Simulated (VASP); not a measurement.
Set up this calculation in VASP 6.6.1, as the native input.

- Task: single point
- Functional: HSE06
- Potentials or basis: VASP PAW PBE potentials, release 64 (Ta_pv, N)
- Cutoff: 520 eV
- k mesh: 6 × 6 × 3
- Occupations: fermi-dirac, width 0.05 eV
- Spin: no spin polarisation
- Dipole correction: no
- Grid for exact exchange (PRECFOCK): Normal
- Further INCAR settings: ALGO = Normal; EDIFF = 1e-07; NBANDS = 24
- Share of exact exchange: 0.25
- Screening parameter: 0.2079 1/Å

Crystal: TaN.

```
Ta N
1.0
     2.92177    0.00000    0.00000
    -1.46088    2.53033    0.00000
     0.00000    0.00000    5.91652
Ta N
2 2
Direct
  0.00000 0.00000 0.50000
  0.00000 0.00000 0.00000
  0.33333 0.66667 0.25000
  0.66667 0.33333 0.75000
```

One way to write it, as run:

POSCAR

```
TaN
1.0
    2.9217699809      0.0000000000      0.0000000000
   -1.4608849905      2.5303270275      0.0000000000
    0.0000000000      0.0000000000      5.9165150000
Ta N
2 2
Direct
    0.0000000000      0.0000000000      0.5000000000
    0.0000000000      0.0000000000      0.0000000000
    0.3333333333      0.6666666667      0.2500000000
    0.6666666667      0.3333333333      0.7500000000
```

INCAR.step1

```
PREC = Accurate ; ENCUT = 520
EDIFF = 1E-5 ; ISMEAR = -1
SIGMA = 0.05 ; LREAL = False
LASPH = True ; NELM = 100
ALGO = Normal ; ISIF = 2
LWAVE = True ; LCHARG = False
NBANDS = 24 ; GGA = PE
```

INCAR.step2

```
PREC = Accurate ; ENCUT = 520
EDIFF = 1E-7 ; ISMEAR = -1
SIGMA = 0.05 ; LREAL = False
LASPH = True ; NELM = 100
ALGO = Normal ; ISIF = 2
LWAVE = False ; LCHARG = False
GGA = PE ; LHFCALC = True
HFSCREEN = 0.2079 ; PRECFOCK = Normal
NBANDS = 24 ; ISTART = 1
```

KPOINTS

```
regular mesh
0
Gamma
  6 6 3
```

Potentials or basis: VASP PAW PBE potentials, release 64 (Ta_pv, N).

The run is started by

```console
$ cat potpaw_PBE.64/Ta_pv/POTCAR potpaw_PBE.64/N/POTCAR > POTCAR
$ cp INCAR.step1 INCAR
$ mpirun -np 1 vasp_std > vasp.out
$ cp INCAR.step2 INCAR
$ mpirun -np 1 vasp_std > vasp.out
```

Results of the run:

```json
{
 "Pressure": "-10.4 GPa",
 "Band gap on the k mesh": "zero (bands 16 and 17 overlap by 1.48 eV)"
}
```

Caveat: the k points lie up to 0.41 Å⁻¹ apart, too coarse for converged energies and pressures of a metal; the PAW data sets were made with another functional, which shifts forces and pressure a little; spin-orbit coupling is left out, which moves the levels of the heavy elements.

It took 100 min on 1 thread of Oxide Virtual Turin-like Processor (shared host), peak memory 0.26 GiB.
